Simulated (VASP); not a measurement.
# Li (P6_3/mmc) in VASP: notebook

Li is run at these levels: PBE; tasks: electric field gradients.

All numbers are computed with VASP 6.6.1; they aren't measurements. Logs are shortened: lines on timing, memory, paths and dates and some standing lists are left out, and cuts for length are marked.

### 1 The cell of the first run

Symmetry: P6_3/mmc, No. 194, hexagonal system. Conventional cell: a = 3.172 Å, b = 3.172 Å, c = 5.193 Å, α = 90.00°, β = 90.00°, γ = 120.00°. Li (site symmetry -6m2) has 12 Li at 3.17 to 3.18 Å within 4.2 Å.

This isn't the form of Li at room conditions, which is bcc.

### 2 Electric field gradients, PBE (22.62 Å³/atom)

INCAR reads:

```
  PREC = Accurate
  ENCUT = 520
  EDIFF = 1E-8
  ISMEAR = -1
  SIGMA = 0.03
  LREAL = False
  LASPH = True
  NELM = 100
  ALGO = Normal
  ISIF = 2
  LWAVE = False
  LCHARG = False
  GGA = PE
  LEFG = True
  NBANDS = 10
```

KPOINTS reads:

```
regular mesh
0
Gamma
  15 15 8
```

POSCAR reads:

```
Li
1.0
    3.1720176844      0.0000000000      0.0000000000
   -1.5860088422      2.7470478959      0.0000000000
    0.0000000000      0.0000000000      5.1928881046
Li
2
Direct
    0.3333333333      0.6666666667      0.2500000000
    0.6666666667      0.3333333333      0.7500000000
```

Potentials or basis: VASP PAW PBE potentials, release 64 (Li_sv).

Launch:

```bash
$ cat potpaw_PBE.64/Li_sv/POTCAR > POTCAR
$ mpirun -np 1 vasp_std > vasp.out
```

OUTCAR:

```text
PREC = Accurate
   ENCUT = 520
   EDIFF = 1E-8
   ISMEAR = -1
   LREAL = False
   LASPH = True
   NELM = 100
   ISIF = 2
   GGA = PE

 ion  position               nearest neighbor table
   1  0.333  0.667  0.250-
   2  0.667  0.333  0.750-

  LATTYP: Found a hexagonal cell.
 ALAT       =     3.1720176844
 C/A-ratio  =     1.6370930497

  Lattice vectors:

 A1 = (   3.1720176844,   0.0000000000,   0.0000000000)
 A2 = (  -1.5860088422,   2.7470478959,   0.0000000000)
 A3 = (   0.0000000000,   0.0000000000,   5.1928881046)

Analysis of symmetry for initial positions (statically):
=====================================================================
 Subroutine PRICEL returns:
 Original cell was already a primitive cell.

 Routine SETGRP: Setting up the symmetry group for a
 hexagonal supercell.

 Subroutine GETGRP returns: Found 24 space group operations
 (whereof 12 operations were pure point group operations)
 out of a pool of 24 trial point group operations.

The static configuration has the point symmetry D_3d.
 The point group associated with its full space group is D_6h.

Analysis of symmetry for dynamics (positions and initial velocities):
=====================================================================
 Subroutine PRICEL returns:
 Original cell was already a primitive cell.

 Routine SETGRP: Setting up the symmetry group for a
 hexagonal supercell.

 Subroutine GETGRP returns: Found 24 space group operations
 (whereof 12 operations were pure point group operations)
 out of a pool of 24 trial point group operations.

The dynamic configuration has the point symmetry D_3d.
 The point group associated with its full space group is D_6h.

 Subroutine INISYM returns: Found 24 space group operations
 (whereof 12 operations are pure point group operations),
 and found     1 'primitive' translations

----------------------------------------------------------------------------------------

                                     Primitive cell

  volume of cell :      45.2492

  direct lattice vectors                    reciprocal lattice vectors
     3.172017684  0.000000000  0.000000000     0.315256754  0.182013572  0.000000000
    -1.586008842  2.747047896  0.000000000     0.000000000  0.364027144  0.000000000
     0.000000000  0.000000000  5.192888105     0.000000000  0.000000000  0.192571066

  length of vectors
     3.172017684  3.172017684  5.192888105     0.364027144  0.364027144  0.192571066

  position of ions in fractional coordinates (direct lattice)
     0.333333333  0.666666667  0.250000000
     0.666666667  0.333333333  0.750000000

  ion indices of the primitive-cell ions
   primitive index   ion index
                 1           1
                 2           2

----------------------------------------------------------------------------------------

 KPOINTS: regular mesh

Automatic generation of k-mesh.
 Grid dimensions read from file:
 generate k-points for:   15   15    8

 Generating k-lattice:

  Cartesian coordinates                     Fractional coordinates (reciprocal lattice)
     0.021017117  0.012134238  0.000000000     0.066666667  0.000000000  0.000000000
     0.000000000  0.024268476  0.000000000     0.000000000  0.066666667  0.000000000
     0.000000000  0.000000000  0.024071383     0.000000000  0.000000000  0.125000000

  Length of vectors
     0.024268476  0.024268476  0.024071383

  Shift w.r.t. Gamma in fractional coordinates (k-lattice)
     0.000000000  0.000000000  0.000000000

 Subroutine IBZKPT returns following result:
 ===========================================

 Found    135 irreducible k-points:

 Following reciprocal coordinates:
            Coordinates               Weight
  0.000000  0.000000  0.000000      1.000000
  0.066667  0.000000  0.000000      6.000000
  0.133333  0.000000  0.000000      6.000000
  0.200000 -0.000000  0.000000      6.000000
  0.266667  0.000000  0.000000      6.000000
  0.333333  0.000000  0.000000      6.000000
[... 16 lines left out ...]
  0.333333  0.200000  0.000000     12.000000
  0.400000  0.200000  0.000000      6.000000
 [... further k-points ...]
   k-points           NKPTS =    135   k-points in BZ     NKDIM =    135   number of bands    NBANDS=     10
   number of dos      NEDOS =    301   number of ions     NIONS =      2
   total plane-waves  NPLWV =  23040
   dimension x,y,z NGX =    24 NGY =   24 NGZ =   40
   dimension x,y,z NGXF=    48 NGYF=   48 NGZF=   80
   ions per type =               2
   NGX,Y,Z   is equivalent  to a cutoff of  12.58, 12.58, 12.81 a.u.
   NGXF,Y,Z  is equivalent  to a cutoff of  25.16, 25.16, 25.61 a.u.
 SYSTEM =  unknown system
   PREC   = accura    normal or accurate (medium, high low for compatibility)
   ISTART =      0    job   : 0-new  1-cont  2-samecut
   ICHARG =      2    charge: 1-file 2-atom 10-const
   ISPIN  =      1    spin polarized calculation?
   LNONCOLLINEAR =      F non collinear calculations
   LSORBIT =      F    spin-orbit coupling
   LASPH  =      T    aspherical Exc in radial PAW
   ENCUT  =  520.0 eV  38.22 Ry    6.18 a.u.   5.90  5.90  9.66*2*pi/ulx,y,z
   NELM   =    100;   NELMIN=  2; NELMDL= -5     # of ELM steps
   EDIFF  = 0.1E-07   stopping-criterion for ELM
   LREAL  =      F    real-space projection
   EDIFFG = 0.1E-06   stopping-criterion for IOM
   NSW    =      0    number of steps for IOM
   IBRION =     -1    ionic relax: 0-MD 1-quasi-New 2-CG
   NFREE  =      0    steps in history (QN), initial steepest desc. (CG)
   ISIF   =      2    stress and relaxation
   ISYM   =      2    0-nonsym 1-usesym 2-fastsym
   POTIM  = 0.5000    time-step for ionic-motion
   TEBEG  =    0.0;   TEEND  =   0.0 temperature during run
   PSTRESS=    0.0 pullay stress
   NELECT =       6.0000    total number of electrons
   NUPDOWN=      -1.0000    fix difference up-down
   EMIN   =  10.00;   EMAX   =-10.00  energy-range for DOS
   EFERMI =   0.00;   METHOD = LEGACY
   ISMEAR =    -1;   SIGMA  =   0.03  broadening in eV -4-tet -1-fermi 0-gaus
   EFERMI_NEDOS =   21; number of points for ismear=-14 and -15
   IALGO  =     38    algorithm
   IMIX   =      4    mixing-type and parameters
     AMIX     =   0.40;   BMIX     =  1.00
     AMIX_MAG =   1.60;   BMIX_MAG =  1.00
  volume/ion in A,a.u.               =      22.62       152.68
  Fermi-wavevector in a.u.,A,eV,Ry     =   0.834811  1.577565  9.482035  0.696910
  Thomas-Fermi vector in A             =   1.948265
   LORBIT       =      0    0 simple, 1 ext, 2 COOP (PROOUT), +10 PAW based schemes
   GGA     = PE    functional components
   LHFCALC =     F    Hartree Fock is set to
   AEXX    =    0.0000 exact exchange contribution
   IVDW    =     0    specifies the selected vdW correction
   LEPSILON=     F    determine dielectric tensor
   LRPA    =     F    only Hartree local field effects (RPA)
 non-spin polarized calculation
  energy-cutoff  :      520.00
  volume of cell :       45.25
 maximum number of plane-waves:      1248
 NGX is ok and might be reduce to    24

 number of electron       6.0000007 magnetization

 Free energy of the ion-electron system (eV)
  ---------------------------------------------------
  ext. energy  EPLUGINS =         0.00000000
  ---------------------------------------------------
  free energy    TOTEN  =        -3.79273999 eV

  energy without entropy =       -3.78945392  energy(sigma->0) =       -3.79109696

 E-fermi :   0.3370     XC(G=0):  -6.7823

 val. band max:        0.3266302839   @ k =   0.4000   0.1333   0.0000
 cond. band min:       0.3379387164   @ k =   0.4000   0.0000   0.5000
 fundamental gap:      0.0113084324
 Fermi energy:         0.3370447600

 k-point     1 :       0.0000    0.0000    0.0000
  band No.  band energies     occupation
      1     -46.3879      2.00000
      2     -46.3765      2.00000
      3      -3.0824      2.00000
      4       0.3477      0.82416
      5       2.8959      0.00000
      6      11.8885      0.00000
      7      11.8886      0.00000
      8      13.1919      0.00000
      9      13.1919      0.00000
     10      13.6737      0.00000

 k-point     2 :       0.0667    0.0000    0.0000
  band No.  band energies     occupation
      1     -46.3874      2.00000
      2     -46.3763      2.00000
      3      -3.0144      2.00000
      4       0.4345      0.07480
      5       2.9273      0.00000
      6      11.1622      0.00000
      7      11.3947      0.00000
      8      13.1606      0.00000
      9      13.4889      0.00000
     10      13.6071      0.00000

 k-point     3 :       0.1333    0.0000    0.0000
  band No.  band energies     occupation
      1     -46.3861      2.00000
      2     -46.3757      2.00000
      3      -2.8105      2.00000
      4       0.6946      0.00001
      5       3.0166      0.00000
      6       9.6764      0.00000
      7      10.5846      0.00000
      8      13.0297      0.00000
      9      13.2560      0.00000
     10      13.5926      0.00000

 k-point     4 :       0.2000   -0.0000    0.0000
  band No.  band energies     occupation
      1     -46.3842      2.00000
      2     -46.3748      2.00000
      3      -2.4706      2.00000
      4       1.1273      0.00000
      5       3.1401      0.00000
      6       8.0983      0.00000
      7       9.8244      0.00000
      8      12.2255      0.00000
      9      12.2912      0.00000
     10      13.1458      0.00000
[... 222 lines left out ...]
 k-point    22 :       0.2667    0.2000    0.0000
  band No.  band energies     occupation
      1     -46.3772      2.00000
      2     -46.3727      2.00000
      3      -0.5656      2.00000
      4       3.2074      0.00000
      5       3.5208      0.00000
      6       4.5338      0.00000
      7       6.4955      0.00000
      8       8.5417      0.00000
      9      10.1197      0.00000
     10      10.5635      0.00000

 k-point    23 :       0.3333    0.2000    0.0000
  band No.  band energies     occupation
      1     -46.3757      2.00000
      2     -46.3727      2.00000
      3       0.2224      1.95719
      4       2.3843      0.00000
      5       4.3507      0.00000
      6       4.5023      0.00000
      7       6.2115      0.00000
      8       7.2009      0.00000
      9       9.6132      0.00000
     10      10.1721      0.00000

 k-point    24 :       0.4000    0.2000    0.0000
  band No.  band energies     occupation
      1     -46.3750      2.00000
      2     -46.3728      2.00000
      3       0.8362      0.00000
      4       1.6938      0.00000
      5       4.3660      0.00000
      6       5.2818      0.00000
      7       6.1116      0.00000
      8       6.2863      0.00000
      9       9.4312      0.00000
     10      10.0556      0.00000

 [... further k-points ...]

------------------------ aborting loop because EDIFF is reached ----------------------------------------

  FORCE on cell =-STRESS in cart. coord.  units (eV):
  Direction    XX          YY          ZZ          XY          YZ          ZX
  --------------------------------------------------------------------------------------
  -------------------------------------------------------------------------------------
  Total       -0.3814879     -0.3814879     -0.3808778     -0.0000000     -0.0000000      0.0000000
  in kB      -13.5076741    -13.5076741    -13.4860702     -0.0000000     -0.0000000      0.0000000
  external PRESSURE =     -13.5004728 kB  Pullay stress =       0.0000000 kB

 VOLUME and BASIS-vectors are now :
 -----------------------------------------------------------------------------
  energy-cutoff  :      520.00
  volume of cell :       45.25
      direct lattice vectors                 reciprocal lattice vectors
     3.172017684  0.000000000  0.000000000     0.315256754  0.182013572  0.000000000
    -1.586008842  2.747047896  0.000000000     0.000000000  0.364027144  0.000000000
     0.000000000  0.000000000  5.192888105     0.000000000  0.000000000  0.192571066

 POSITION                                       TOTAL-FORCE (eV/Angst)
 -----------------------------------------------------------------------------------
     -0.00000      1.83137      1.29822        -0.000000     -0.000000      0.000000
      1.58601      0.91568      3.89467         0.000000      0.000000      0.000000
 -----------------------------------------------------------------------------------
    total drift:                               -0.000000      0.000000      0.000000

  FREE ENERGIE OF THE ION-ELECTRON SYSTEM (eV)
  ---------------------------------------------------
  free  energy   TOTEN  =        -3.7927399892 eV

  energy  without entropy=       -3.7894539223  energy(sigma->0) =       -3.79109696

 Electric field gradients (V/A^2)
---------------------------------------------------------------------
 ion       V_xx      V_yy      V_zz      V_xy      V_xz      V_yz
---------------------------------------------------------------------
   1       0.010     0.005    -0.015    -0.005     0.000    -0.000
   2       0.010     0.005    -0.015    -0.005    -0.000     0.000
---------------------------------------------------------------------

 Electric field gradients after diagonalization (V/A^2)
 (convention: |V_zz| > |V_xx| > |V_yy|)
----------------------------------------------------------------------
 ion       V_xx      V_yy      V_zz     asymmetry (V_yy - V_xx)/ V_zz
----------------------------------------------------------------------
   1       0.013     0.002    -0.015       0.757
   2       0.013     0.002    -0.015       0.757
----------------------------------------------------------------------

           NMR quadrupolar parameters

 Cq : quadrupolar parameter    Cq=e*Q*V_zz/h
 eta: asymmetry parameters     (V_yy - V_xx)/ V_zz
 Q  : nuclear electric quadrupole moment in mb (millibarn)
----------------------------------------------------------------------
 ion       Cq(MHz)       eta       Q (mb)
----------------------------------------------------------------------
   1      -0.000       0.757       1.000
   2      -0.000       0.757       1.000
----------------------------------------------------------------------
```

It took 15 s on 1 thread of Intel Xeon 6975P-C (Granite Rapids), shared host; peak memory 0.17 GiB.

What came out:

```yaml
Free_energy: -3.7927 eV
Band_gap_on_the_k_mesh: zero (bands 3 and 4 overlap by 4.39 eV)
Largest_electric_field_gradient_by_atom: under 0.05 V/Å² on every atom
```

Caveat: the cutoff is under 1.25 times the usual one of these potentials, so pressure, stress and relaxed cells hold a basis-set (Pulay) error.

### 3 Electric field gradients, PBE (22.62 Å³/atom)

INCAR reads:

```
SYSTEM = Li
PREC = Accurate
ENCUT = 520
EDIFF = 1E-8
ISMEAR = -1
SIGMA = 0.03
LREAL = .FALSE.
LASPH = .TRUE.
NELM = 100
ALGO = Normal
ISIF = 2
LWAVE = .FALSE.
LCHARG = .FALSE.
GGA = PE
LEFG = .TRUE.
NBANDS = 10
```

KPOINTS reads:

```
Automatic mesh
0
G
  15 15 8
  0 0 0
```

POSCAR is that of step 2.

Potentials or basis: VASP PAW PBE potentials, release 64 (Li_sv).

Launch:

```bash
$ cat potpaw_PBE.64/Li_sv/POTCAR > POTCAR
$ mpirun -np 1 vasp_std > vasp.out
```

OUTCAR:

```text
SYSTEM = Li
   PREC = Accurate
   ENCUT = 520
   EDIFF = 1E-8
   ISMEAR = -1
   LREAL = .FALSE.
   LASPH = .TRUE.
   NELM = 100
   ISIF = 2
   GGA = PE

 ion  position               nearest neighbor table
   1  0.333  0.667  0.250-
   2  0.667  0.333  0.750-

  LATTYP: Found a hexagonal cell.
 ALAT       =     3.1720176844
 C/A-ratio  =     1.6370930497

  Lattice vectors:

 A1 = (   3.1720176844,   0.0000000000,   0.0000000000)
[... 525 lines left out ...]

  FREE ENERGIE OF THE ION-ELECTRON SYSTEM (eV)
  ---------------------------------------------------
  free  energy   TOTEN  =        -3.7927399892 eV

  energy  without entropy=       -3.7894539223  energy(sigma->0) =       -3.79109696

 Electric field gradients (V/A^2)
---------------------------------------------------------------------
 ion       V_xx      V_yy      V_zz      V_xy      V_xz      V_yz
---------------------------------------------------------------------
   1       0.010     0.005    -0.015    -0.005     0.000    -0.000
   2       0.010     0.005    -0.015    -0.005    -0.000     0.000
---------------------------------------------------------------------

 Electric field gradients after diagonalization (V/A^2)
 (convention: |V_zz| > |V_xx| > |V_yy|)
----------------------------------------------------------------------
 ion       V_xx      V_yy      V_zz     asymmetry (V_yy - V_xx)/ V_zz
----------------------------------------------------------------------
   1       0.013     0.002    -0.015       0.757
   2       0.013     0.002    -0.015       0.757
----------------------------------------------------------------------

           NMR quadrupolar parameters

 Cq : quadrupolar parameter    Cq=e*Q*V_zz/h
 eta: asymmetry parameters     (V_yy - V_xx)/ V_zz
 Q  : nuclear electric quadrupole moment in mb (millibarn)
----------------------------------------------------------------------
 ion       Cq(MHz)       eta       Q (mb)
----------------------------------------------------------------------
   1      -0.000       0.757       1.000
   2      -0.000       0.757       1.000
----------------------------------------------------------------------
```

OSZICAR:

```text
N       E                     dE             d eps       ncg     rms          rms(c)
DAV:   1     0.171253152938E+02    0.17125E+02   -0.32381E+03  2700   0.553E+02
DAV:   2    -0.741202230689E+00   -0.17867E+02   -0.17312E+02  3440   0.108E+02
DAV:   3    -0.373962260730E+01   -0.29984E+01   -0.29762E+01  4572   0.323E+01
DAV:   4    -0.379595929331E+01   -0.56337E-01   -0.56092E-01  3482   0.495E+00
DAV:   5    -0.379641454024E+01   -0.45525E-03   -0.45524E-03  3652   0.496E-01    0.404E-01
DAV:   6    -0.379397223938E+01    0.24423E-02   -0.57299E-04  4744   0.130E-01    0.229E-01
DAV:   7    -0.379274437380E+01    0.12279E-02   -0.12215E-03  5262   0.171E-01    0.340E-02
DAV:   8    -0.379274902399E+01   -0.46502E-05   -0.29375E-05  3094   0.486E-02    0.537E-03
DAV:   9    -0.379274296380E+01    0.60602E-05   -0.19541E-06  5204   0.131E-02    0.699E-04
DAV:  10    -0.379274015716E+01    0.28066E-05   -0.91653E-08  3526   0.241E-03    0.266E-04
DAV:  11    -0.379273998988E+01    0.16728E-06   -0.72261E-09  2222   0.755E-04    0.682E-05
DAV:  12    -0.379273998917E+01    0.71293E-09   -0.12168E-09  1668   0.360E-04
   1 F= -.37927400E+01 E0= -.37910970E+01  d E =-.328607E-02
```

Run time: 15 s. Hardware: 1 thread of Intel Xeon 6975P-C (Granite Rapids), shared host; peak memory 0.17 GiB.

Results:

```yaml
Free_energy: -3.7927 eV
Band_gap_on_the_k_mesh: zero (bands 3 and 4 overlap by 4.39 eV)
Largest_electric_field_gradient_by_atom: under 0.05 V/Å² on every atom
```

Levels at points of the mesh, in eV from the Fermi level:
```csv
k point,band 1,band 2,band 3,band 4,band 5,band 6,band 7,band 8
"(0.00, 0.00, 0.00)",-46.72,-46.71,-3.42,0.01,2.56,11.55,11.55,12.85
"(0.00, 0.00, 0.50)",-46.72,-46.72,-2.35,-2.35,7.34,7.34,12.39,12.39
```

Caveat: the cutoff is under 1.25 times the usual one of these potentials, so pressure, stress and relaxed cells hold a basis-set (Pulay) error.
